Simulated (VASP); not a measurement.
# Li33F31 (a cell with a defect) in VASP: further runs

The runs below take Li33F31 (a cell with a defect) through single point, with PBEsol.

Program: VASP 6.6.1. These are calculated values, not measurements. Logs are shortened: lines on timing, memory, paths and dates and some standing lists are left out, and cuts for length are marked.

### Step 1. The cell of the first run

The cell holds a defect, 64 atoms: a = 8.015 Å, b = 8.015 Å, c = 8.015 Å, α = 90.00°, β = 90.00°, γ = 90.00°.

### Step 2. Single point, PBEsol

Contents of INCAR:

```
PREC     = Accurate       # precision mode
ENCUT    = 520            # plane-wave cutoff, eV
EDIFF    = 1E-7           # SCF threshold, eV
ISMEAR   = -1             # smearing method
SIGMA    = 0.05           # smearing width, eV
LREAL    = Auto         
LASPH    = True           # aspherical terms in the spheres
NELM     = 80             # most SCF steps
ALGO     = Normal         # electronic algorithm
ISIF     = 2              # what is computed and relaxed
LWAVE    = False          # write WAVECAR
LCHARG   = False          # write CHGCAR
GGA      = PS             # functional
ISYM     = 0            
NBANDS   = 196            # bands
```

Contents of KPOINTS:

```
Automatic mesh
0
Gamma
  1 1 1
  0.25 0.25 0.25
```

Contents of POSCAR:

```
Li33F31
1.0
    8.0151850000      0.0000000000      0.0000000000
    0.0000000000      8.0151850000      0.0000000000
    0.0000000000      0.0000000000      8.0151850000
F Li
31 33
Direct
    0.2488070000      0.0013530000      0.9987220000
    0.2460440000      0.0004340000      0.4960490000
    0.2460490000      0.5040460000      0.9995690000
    0.7486970000      0.0013790000      0.9987100000
    0.7486750000      0.0013660000      0.4988260000
    0.7487040000      0.5013280000      0.9987320000
    0.7495470000      0.5040460000      0.4960540000
    0.9978630000      0.2512360000      0.9972630000
    0.9871460000      0.2427570000      0.4952380000
    0.9970570000      0.7530090000      0.9987440000
    0.9942660000      0.7558150000      0.4990530000
    0.5017490000      0.2483010000      0.0026050000
    0.5056300000      0.2443970000      0.5067780000
    0.4988220000      0.7522160000      0.9971930000
    0.5073100000      0.7629050000      0.4954120000
    0.9970620000      0.0013500000      0.2470810000
    0.9978460000      0.0028420000      0.7488380000
    0.9942950000      0.5009550000      0.2443020000
    0.9870610000      0.5047140000      0.7573730000
    0.4988220000      0.0028390000      0.2478520000
    0.5017080000      0.9973710000      0.7517320000
    0.5073500000      0.5046920000      0.2370820000
    0.5056960000      0.4931810000      0.7556910000
    0.2452230000      0.2427520000      0.2371570000
    0.2567740000      0.2443750000      0.7556790000
    0.2490340000      0.7557950000      0.2442960000
    0.2453870000      0.7629130000      0.7573560000
    0.7472470000      0.2512270000      0.2478740000
    0.7525910000      0.2483030000      0.7517610000
    0.7487110000      0.7530040000      0.2470830000
    0.7471670000      0.7522220000      0.7488320000
    0.3679340000      0.3822310000      0.6179930000
    0.9986570000      0.0014600000      0.9986050000
    0.9934360000      0.9968860000      0.4975460000
    0.9934150000      0.5025420000      0.0032640000
    0.0071860000      0.5015960000      0.4982650000
    0.4986150000      0.9981100000      0.0019610000
    0.4988070000      0.0018170000      0.4984930000
    0.4988000000      0.5015190000      0.9981600000
    0.5195690000      0.5364390000      0.4635960000
    0.2484760000      0.2512480000      0.9982450000
    0.2136710000      0.2304710000      0.4636910000
    0.2475730000      0.7565910000      0.0032230000
    0.2484250000      0.7429500000      0.4984620000
    0.7519230000      0.2514420000      0.0019510000
    0.7482190000      0.2512420000      0.4984960000
    0.7485310000      0.7513830000      0.9985610000
    0.7531860000      0.7565980000      0.4975820000
    0.2475340000      0.9968800000      0.2434770000
    0.2484720000      0.0018180000      0.7488450000
    0.2482490000      0.5015540000      0.2572230000
    0.2135340000      0.5364850000      0.7695950000
    0.7485660000      0.0014610000      0.2486840000
    0.7519270000      0.9981190000      0.7486320000
    0.7532420000      0.5025380000      0.2434510000
    0.7481400000      0.5015110000      0.7488190000
    0.9918690000      0.2518300000      0.2418950000
    0.9999890000      0.2526240000      0.7475060000
    0.9991740000      0.7509610000      0.2491900000
    0.9918110000      0.7581450000      0.7481410000
    0.4974980000      0.2526240000      0.2499950000
    0.5218930000      0.2280210000      0.7718920000
    0.4981280000      0.7581330000      0.2418450000
    0.4974660000      0.7500250000      0.7474860000
```

Potentials or basis: VASP PAW PBE potentials, release 64 (F, Li_sv).

Run with:

```
cat potpaw_PBE.64/F/POTCAR potpaw_PBE.64/Li_sv/POTCAR > POTCAR
mpirun -np 1 vasp_std > vasp.out
```

OUTCAR:

```text
PREC = Accurate
   ENCUT = 520
   EDIFF = 1E-7
   ISMEAR = -1
   LREAL = Auto
   LASPH = True
   NELM = 80
   ISIF = 2
   GGA = PS
   ISYM = 0

 ion  position               nearest neighbor table
   1  0.249  0.001  0.999-  49 1.96  43 1.96  37 2.00  50 2.00  41 2.00  33 2.00
   2  0.246  0.000  0.496-  42 1.88  49 2.02  34 2.02  38 2.03  50 2.03  44 2.06
   3  0.246  0.504  1.000-  52 1.88  43 2.02  35 2.03  39 2.03  41 2.03  51 2.07
   4  0.749  0.001  0.999-  33 2.00  53 2.00  47 2.00  45 2.00  54 2.00  37 2.00
   5  0.749  0.001  0.499-  34 1.96  48 1.96  54 2.00  38 2.00  46 2.00  53 2.00
   6  0.749  0.501  0.999-  35 1.96  55 1.96  39 2.00  56 2.00  45 2.00  47 2.00
   7  0.750  0.504  0.496-  40 1.88  48 2.02  55 2.02  56 2.03  46 2.03  36 2.07
   8  0.998  0.251  0.997-  57 1.96  45 1.97  58 2.00  33 2.00  41 2.01  35 2.02
   9  0.987  0.243  0.495-  42 1.84  46 1.92  34 1.97  58 2.03  57 2.03  36 2.08
  10  0.997  0.753  0.999-  33 1.99  47 1.99  59 2.01  35 2.01  43 2.01  60 2.01
  11  0.994  0.756  0.499-  34 1.93  48 1.93  60 2.00  59 2.00  44 2.04  36 2.04
  12  0.502  0.248  0.003-  62 1.86  61 1.98  45 2.01  37 2.01  39 2.03  41 2.03
  13  0.506  0.244  0.507-  32 1.80  38 1.95  46 1.95  61 2.06  62 2.13
  14  0.499  0.752  0.997-  63 1.96  37 1.97  47 2.00  64 2.00  39 2.01  43 2.01
  15  0.507  0.763  0.495-  40 1.84  38 1.92  48 1.97  64 2.02  63 2.03  44 2.08
  16  0.997  0.001  0.247-  33 1.99  53 1.99  59 2.01  34 2.01  49 2.01  57 2.01
  17  0.998  0.003  0.749-  60 1.96  54 1.97  33 2.00  58 2.00  50 2.01  34 2.02
[... 33 lines left out ...]
  51  0.248  0.502  0.257-  18 2.04  26 2.04   3 2.07  24 2.08  22 2.08
  52  0.214  0.536  0.770-  27 1.84  19 1.84   3 1.88  32 2.13  60 2.52  43 2.59  35 2.59
  53  0.749  0.001  0.249-  30 1.99  16 1.99  20 2.00  28 2.00   4 2.00   5 2.00
  54  0.752  0.998  0.749-  31 1.97  17 1.97   5 2.00   4 2.00  29 2.01  21 2.01
  55  0.753  0.503  0.243-  18 1.93   6 1.96  22 1.97  30 2.01  28 2.02   7 2.02  40 2.59
  56  0.748  0.502  0.749-  19 1.92  23 1.95   6 2.00  31 2.01   7 2.03  29 2.03
  57  0.992  0.252  0.242-  28 1.96   8 1.96  18 2.00  16 2.01   9 2.03  24 2.03  42 2.52
  58  1.000  0.253  0.748-  29 1.98   8 2.00  17 2.00  19 2.02   9 2.03  25 2.06
  59  0.999  0.751  0.249-  26 2.00  11 2.00  18 2.00  16 2.01  10 2.01  30 2.01
  60  0.992  0.758  0.748-  31 1.96  17 1.96  11 2.00  10 2.01  19 2.03  27 2.03  52 2.52
  61  0.497  0.253  0.250-  12 1.98  28 2.00  20 2.00  22 2.02  24 2.03  13 2.06
  62  0.522  0.228  0.772-  21 1.86  29 1.86  12 1.86  13 2.13  25 2.13  23 2.13  32 2.14
  63  0.498  0.758  0.242-  14 1.96  20 1.96  26 2.00  30 2.01  22 2.03  15 2.03  40 2.52
  64  0.497  0.750  0.747-  21 1.98  31 2.00  14 2.00  15 2.02  27 2.02  23 2.06

IMPORTANT INFORMATION: All symmetrisations will be switched off!
NOSYMM: (Re-)initialisation of all symmetry stuff for point group C_1.

----------------------------------------------------------------------------------------

                                     Primitive cell

  volume of cell :     514.9211

  direct lattice vectors                    reciprocal lattice vectors
     8.015185000  0.000000000  0.000000000     0.124763184  0.000000000  0.000000000
     0.000000000  8.015185000  0.000000000     0.000000000  0.124763184  0.000000000
     0.000000000  0.000000000  8.015185000     0.000000000  0.000000000  0.124763184

  length of vectors
     8.015185000  8.015185000  8.015185000     0.124763184  0.124763184  0.124763184

  position of ions in fractional coordinates (direct lattice)
     0.248807000  0.001353000  0.998722000
     0.246044000  0.000434000  0.496049000
     0.246049000  0.504046000  0.999569000
     0.748697000  0.001379000  0.998710000
     0.748675000  0.001366000  0.498826000
     0.748704000  0.501328000  0.998732000
[... 56 lines left out ...]
     0.498128000  0.758133000  0.241845000
     0.497466000  0.750025000  0.747486000

  ion indices of the primitive-cell ions
   primitive index   ion index
[... 47 lines left out ...]
   POTIM  = 0.5000    time-step for ionic-motion
   TEBEG  =    0.0;   TEEND  =   0.0 temperature during run
   PSTRESS=    0.0 pullay stress
   NELECT =     316.0000    total number of electrons
   NUPDOWN=      -1.0000    fix difference up-down
   EMIN   =  10.00;   EMAX   =-10.00  energy-range for DOS
   EFERMI =   0.00;   METHOD = LEGACY
   ISMEAR =    -1;   SIGMA  =   0.05  broadening in eV -4-tet -1-fermi 0-gaus
   EFERMI_NEDOS =   21; number of points for ismear=-14 and -15
   IALGO  =     38    algorithm
   IMIX   =      4    mixing-type and parameters
     AMIX     =   0.40;   BMIX     =  1.00
     AMIX_MAG =   1.60;   BMIX_MAG =  1.00
  volume/ion in A,a.u.               =       8.05        54.29
  Fermi-wavevector in a.u.,A,eV,Ry     =   1.391202  2.628991 26.333315  1.935444
  Thomas-Fermi vector in A             =   2.515064
   LORBIT       =      0    0 simple, 1 ext, 2 COOP (PROOUT), +10 PAW based schemes
   GGA     = PS    functional components
   LHFCALC =     F    Hartree Fock is set to
   AEXX    =    0.0000 exact exchange contribution
   IVDW    =     0    specifies the selected vdW correction
   LEPSILON=     F    determine dielectric tensor
   LRPA    =     F    only Hartree local field effects (RPA)
 non-spin polarized calculation
  energy-cutoff  :      520.00
  volume of cell :      514.92
 maximum number of plane-waves:     13823
   NGX = 29   NGY = 29   NGZ = 29

 number of electron     315.9999964 magnetization

 Free energy of the ion-electron system (eV)
  ---------------------------------------------------
  ext. energy  EPLUGINS =         0.00000000
  ---------------------------------------------------
  free energy    TOTEN  =      -305.93202863 eV

  energy without entropy =     -305.93202863  energy(sigma->0) =     -305.93202863

 E-fermi :   6.6288     XC(G=0): -10.2644

 val. band max:        5.4303568157   @ k =  -0.2500   0.2500   0.2500
 cond. band min:       8.4366201275   @ k =  -0.2500   0.2500   0.2500
 fundamental gap:      3.0062633118
 Fermi energy:         6.6288294538

 k-point     1 :       0.2500    0.2500    0.2500
  band No.  band energies     occupation
      1     -41.4929      2.00000
      2     -41.2584      2.00000
      3     -41.2558      2.00000
      4     -41.2541      2.00000
      5     -41.2296      2.00000
      6     -41.2273      2.00000
[... 681 lines left out ...]
    169      10.3577      0.00000
    170      10.3588      0.00000
 [bands above 170 left out]

------------------------ aborting loop because EDIFF is reached ----------------------------------------

  FORCE on cell =-STRESS in cart. coord.  units (eV):
  Direction    XX          YY          ZZ          XY          YZ          ZX
  --------------------------------------------------------------------------------------
  -------------------------------------------------------------------------------------
  Total        8.3005026      8.3045367      8.2969167     -0.0325783     -0.0312814      0.0263852
  in kB       25.8270214     25.8395734     25.8158638     -0.1013675     -0.0973321      0.0820977
  external PRESSURE =      25.8274862 kB  Pullay stress =       0.0000000 kB

 VOLUME and BASIS-vectors are now :
 -----------------------------------------------------------------------------
  energy-cutoff  :      520.00
  volume of cell :      514.92
      direct lattice vectors                 reciprocal lattice vectors
     8.015185000  0.000000000  0.000000000     0.124763184  0.000000000  0.000000000
     0.000000000  8.015185000  0.000000000     0.000000000  0.124763184  0.000000000
     0.000000000  0.000000000  8.015185000     0.000000000  0.000000000  0.124763184

 POSITION                                       TOTAL-FORCE (eV/Angst)
 -----------------------------------------------------------------------------------
      1.99423      0.01084      8.00494        -0.003131      0.004656     -0.003429
      1.97209      0.00348      3.97592         0.003772     -0.013557      0.004441
      1.97213      4.04002      8.01173         0.001914     -0.005518      0.016681
      6.00094      0.01105      8.00485        -0.002403      0.000724     -0.002044
      6.00077      0.01095      3.99818        -0.003329      0.004624     -0.003064
      6.00100      4.01824      8.00502        -0.004103     -0.000102     -0.005391
[... 56 lines left out ...]
      3.99259      6.07658      1.93843        -0.001201     -0.004173      0.005059
      3.98728      6.01159      5.99124        -0.000810     -0.001875     -0.001136
 -----------------------------------------------------------------------------------
    total drift:                               -0.020597      0.020790     -0.021081

  FREE ENERGIE OF THE ION-ELECTRON SYSTEM (eV)
  ---------------------------------------------------
  free  energy   TOTEN  =      -305.9320286315 eV

  energy  without entropy=     -305.9320286314  energy(sigma->0) =     -305.93202863
```

Run time: 12 min. Hardware: 1 thread of Intel Xeon Platinum 8488C (Sapphire Rapids), shared host; peak memory 0.6 GiB.

What came out:

| Quantity | Value |
| --- | --- |
| Free energy | -305.9320 eV |
| Largest force | 0.039 eV/Å |
| Band gap on the k mesh | 3.01 eV |

Forces on the atoms (eV/Å):
```
F   -0.003  0.005 -0.003
F    0.004 -0.014  0.004
F    0.002 -0.006  0.017
F   -0.002  0.001 -0.002
F   -0.003  0.005 -0.003
F   -0.004  0.000 -0.005
F    0.018 -0.006  0.003
F    0.003  0.001 -0.005
F   -0.009  0.009  0.010
F    0.003 -0.004  0.000
F    0.013 -0.015  0.001
F   -0.004  0.003  0.015
F    0.004 -0.004 -0.016
F   -0.001 -0.005 -0.001
F   -0.009  0.008  0.002
F    0.002 -0.001  0.002
F    0.004  0.003 -0.002
F    0.013  0.002  0.014
F   -0.006 -0.005 -0.011
F   -0.001  0.003  0.005
F   -0.002 -0.012 -0.002
F   -0.011 -0.005 -0.004
F    0.006  0.020  0.006
F    0.010  0.010 -0.008
F   -0.016 -0.004  0.003
F    0.001 -0.014  0.013
F    0.003  0.008 -0.010
F   -0.004  0.001  0.003
F    0.016  0.003 -0.004
F    0.000 -0.004  0.004
F   -0.002 -0.005 -0.001
Li  -0.024  0.020 -0.024
Li  -0.003  0.004 -0.004
Li   0.007  0.000  0.000
Li   0.007  0.000 -0.002
Li  -0.007  0.001  0.003
Li   0.000  0.003 -0.002
Li  -0.004  0.000 -0.001
Li  -0.004  0.002  0.002
Li  -0.018 -0.022  0.020
Li  -0.002  0.004  0.000
Li   0.023  0.017  0.023
Li   0.000 -0.006 -0.001
Li   0.000  0.004 -0.001
Li  -0.002  0.000 -0.002
Li  -0.001  0.004 -0.002
Li  -0.002  0.003 -0.002
Li   0.000 -0.007  0.000
Li   0.000 -0.001  0.007
Li  -0.002  0.000 -0.004
Li   0.003  0.002 -0.007
Li   0.021 -0.023 -0.018
Li  -0.003  0.004 -0.004
Li  -0.002  0.001  0.001
Li  -0.003  0.000  0.007
Li   0.002  0.003 -0.004
Li   0.004  0.001  0.004
Li   0.001 -0.001 -0.001
Li  -0.007  0.007 -0.007
Li   0.005 -0.004 -0.001
Li  -0.001 -0.001  0.001
Li  -0.010  0.012 -0.009
Li  -0.001 -0.004  0.005
Li  -0.001 -0.002 -0.001
```

Levels at points of the mesh, in eV from the valence-band top:
```
           k point  band 156  band 157  band 158  band 159  band 160  band 161
(0.25, 0.25, 0.25)     -6.57     -6.57      0.00      3.01      3.35      3.55
```

Caveat: the cutoff is under 1.25 times the usual one of these potentials, so pressure, stress and relaxed cells hold a basis-set (Pulay) error; the PAW data sets were made with another functional, which shifts forces and pressure a little.

(Continued in part 2 of 2.)
